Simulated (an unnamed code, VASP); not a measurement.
# AlN in VASP and in the unnamed code

Contents of POSCAR:

```
AlN
1.0
    3.1066653386      0.0000000000      0.0000000000
   -1.5533326693      2.6904511043      0.0000000000
    0.0000000000      0.0000000000      4.9784048354
Al N
2 2
Direct
    0.3333333333      0.6666666667      0.0016929024
    0.6666666667      0.3333333333      0.5016929024
    0.2747056085      0.6237481934      0.3601129104
    0.6666666667      0.3333333333      0.8833070976
```

File INCAR.step1:

```
PREC = Accurate
ENCUT = 520
ISMEAR = 0
SIGMA = 0.05
LREAL = False
LASPH = True
NELM = 100
NBANDS = 16
GGA = PE
ALGO = Normal
EDIFF = 1E-4
LWAVE = True
LCHARG = False
```

File INCAR.step2:

```
PREC = Accurate
ENCUT = 520
EDIFF = 1E-6
ISMEAR = 0
SIGMA = 0.05
LREAL = False
LASPH = True
NELM = 100
ALGO = Normal
ISIF = 2
LWAVE = False
LCHARG = True
METAGGA = R2SCAN
LMIXTAU = True
LELF = True
LVHAR = True
NBANDS = 16
ISTART = 1
```

File KPOINTS:

```
Automatic mesh
0
Gamma
  12 12 6
```

Input for the unnamed code:

```yaml
crystal:
  lattice:
    - [3.1066653386, 0.0, 0.0]
    - [-1.5533326693, 2.6904511043, 0.0]
    - [0.0, 0.0, 4.9784048354]
  atoms:
    - { symbol: Al, position: [0.3333333333, 0.6666666667, 0.0016929024] }
    - { symbol: Al, position: [0.6666666667, 0.3333333333, 0.5016929024] }
    - { symbol: "N", position: [0.2747056085, 0.6237481934, 0.3601129104] }
    - { symbol: "N", position: [0.6666666667, 0.3333333333, 0.8833070976] }
basis:
  ecutwfc: 500
kpoints:
  mp_grid: { grid: [12, 12, 6] }
hamiltonian:
  xc: r2scan
scf:
  occupations: { method: gaussian, width: 0.05 }
output:
  forces: true
  stress: true
  eigenvalues: true
```

Alike in both runs: task single point; functional r2SCAN; k mesh 12 × 12 × 6; occupations gaussian, width 0.05 eV; no spin polarisation.

|  | VASP | unnamed code |
| --- | --- | --- |
| version | VASP 6.6.1 | unnamed code |
| potentials or method | VASP PAW PBE potentials, release 64 (Al, N) | scalar-relativistic, plane waves, PAW |
| plane-wave cutoff (eV) | 520 | 500 |
| valence electrons in the cell | 16 | 16 |

|  | VASP | unnamed code | unnamed code less VASP |
| --- | --- | --- | --- |
| gap on the k mesh at the Fermi level (eV) | 4.78 | 4.74 | -0.038 |
| least direct gap on the mesh (eV) | 4.78 | 4.74 | -0.038 |
| pressure (GPa) | 2.5 | 2.9 | +0.33 |
| traceless stress, the component that is largest in VASP (GPa) | -6.36 | -6.24 | +0.123 |
| rms of the force components (eV/Å) | 1.274 | 1.259 | -0.0144 |

VASP's potentials were made for PBE, not for r2SCAN. Atom by atom the forces differ by 0.015 eV/Å (rms over components).

How long it took:

|  | VASP | unnamed code |
| --- | --- | --- |
| wall time | not given | 38 s |
| run on | 1 core | 1 thread |
| processor | Intel Xeon 6975P-C (Granite Rapids) | Intel Xeon Platinum 8375C (Ice Lake) |
| launch command | `mpirun -np 1 vasp_std > vasp.out` | `dft run input.yaml --threads 1 --pin off --max-ram 2560MiB --backend cpu --events-out ev --progress --plain --runs-dir out` |

Each run was timed once on a host shared with other jobs, which can slow it. A run may also have computed things that aren't shown. The unnamed code was a development build.
